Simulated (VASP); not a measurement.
Wanted: the native input for a VASP 6.6.1 run.

| Item | Value |
| --- | --- |
| Task | single point |
| Functional | LDA |
| Potentials or basis | VASP PAW LDA potentials, release 64 (Hg) |
| Cutoff | 520 eV |
| k mesh | 13 × 13 × 13 |
| Occupations | fermi-dirac, width 0.08 eV |
| Spin | no spin polarisation |
| Dipole correction | no |
| Further INCAR settings | ALGO = Normal; EDIFF = 1e-06; NBANDS = 19 |

The structure of Hg lies in POSCAR:

```
Hg
1.0
    0.0000000000      2.5969611457      2.5969611457
    2.5969611457      0.0000000000      2.5969611457
    2.5969611457      2.5969611457      0.0000000000
Hg
2
Direct
   -0.1250000000     -0.1250000000     -0.1250000000
    0.1250000000      0.1250000000      0.1250000000
```

The input as run:

INCAR

```
ALGO = Normal
EDIFF = 1E-6
ENCUT = 520
GGA = CA
ISIF = 2
ISMEAR = -1
LASPH = T
LCHARG = F
LREAL = F
LWAVE = F
NBANDS = 19
NELM = 80
PREC = Accurate
SIGMA = 0.08
```

KPOINTS

```
k-points
0
Gamma
  13 13 13
```

Potentials or basis: VASP PAW LDA potentials, release 64 (Hg).

Launch:

```bash
$ cat potpaw_LDA.64/Hg/POTCAR > POTCAR
$ mpirun -np 1 vasp_std > vasp.out
```

It gave:

```yaml
Pressure: 139.6 GPa
Band_gap_on_the_k_mesh: zero (bands 12 and 13 overlap by 10.57 eV)
```

Caveat: the cell stands under pressure; spin-orbit coupling is left out, which moves the levels of the heavy elements.

Run time: 48 s on 1 thread of Intel(R) Xeon(R) 6975P-C (Granite Rapids), with other jobs on the host, peak memory 0.17 GiB.
